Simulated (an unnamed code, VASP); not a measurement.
Two plane-wave programs on LiH

The input INCAR:

```
  PREC = Accurate
  ENCUT = 750
  EDIFF = 1E-6
  ISMEAR = -1
  SIGMA = 0.02
  LREAL = F
  LASPH = T
  NELM = 120
  ALGO = Normal
  ISIF = 2
  LWAVE = F
  LCHARG = F
  GGA = PE
  NBANDS = 9
  GGA_COMPAT = F
```

The input KPOINTS:

```
Automatic mesh
0
Gamma
  10 10 10
```

POSCAR

```
LiH
1.0
    0.0000000000      2.0367500000      2.0367500000
    2.0367500000      0.0000000000      2.0367500000
    2.0367500000      2.0367500000      0.0000000000
Li H
1 1
Direct
    0.0000000000      0.0000000000      0.0000000000
    0.5000000000      0.5000000000      0.5000000000
```

The input input.yaml:

```yaml
crystal:
  lattice:
    - [0.0, 2.03675, 2.03675]
    - [2.03675, 0.0, 2.03675]
    - [2.03675, 2.03675, 0.0]
  atoms:
    - { symbol: Li, position: [0.0, 0.0, 0.0] }
    - { symbol: H, position: [0.5, 0.5, 0.5] }
kpoints:
  mp_grid: { grid: [10, 10, 10] }
  band_path:
    path:
      - [[0.0, 0.0, 0.0], [0.5, 0.0, 0.5], [0.625, 0.25, 0.625]]
      - [[0.375, 0.375, 0.75], [0.0, 0.0, 0.0], [0.5, 0.5, 0.5], [0.5, 0.25, 0.75], [0.5, 0.0, 0.5]]
    npoints: 10
hamiltonian:
  xc: pbe
scf:
  occupations: { method: fermi_dirac, width: 0.02 }
  n_extra_bands: 4
output:
  forces: true
  stress: true
  eigenvalues: true
  write_density: true
  write_potential: true
  elf: true
  volumetric_format: npy
```

Alike in both runs: functional PBE; k mesh 10 × 10 × 10; occupations fermi-dirac, width 0.02 eV; no spin polarisation.

|  | VASP | unnamed code |
| --- | --- | --- |
| version | VASP 6.6.1 | unnamed code |
| potentials or method | VASP PAW PBE potentials, release 64 (Li_sv, H) | unnamed-code PAW |
| plane-wave cutoff (eV) | 750 | 420 |
| valence electrons in the cell | 4 | 4 |
| task | single point | band structure |

|  | VASP | unnamed code | unnamed code less VASP |
| --- | --- | --- | --- |
| gap on the k mesh at the Fermi level (eV) | 3.01 | 3.02 | +0.005 |
| least direct gap on the mesh (eV) | 3.01 | 3.02 | +0.005 |
| pressure (GPa) | -1.8 | -1.7 | +0.17 |

Run times:

|  | VASP | unnamed code |
| --- | --- | --- |
| wall time | not given | 0.44 s |
| run on | 1 core | 2 threads |
| processor | Intel Xeon 8259CL | AMD EPYC 7R13 (Zen 3) |
| launch command | `mpirun -np 1 vasp_std > vasp.out` | `dft run input.yaml --threads 2 --pin off --max-ram 29491MiB --backend cpu --events-out ev --progress --plain --runs-dir out` |

Each time is that of a single run on a host shared with other jobs, which can slow it. A time includes anything else that the run computed. The unnamed code was a development build.
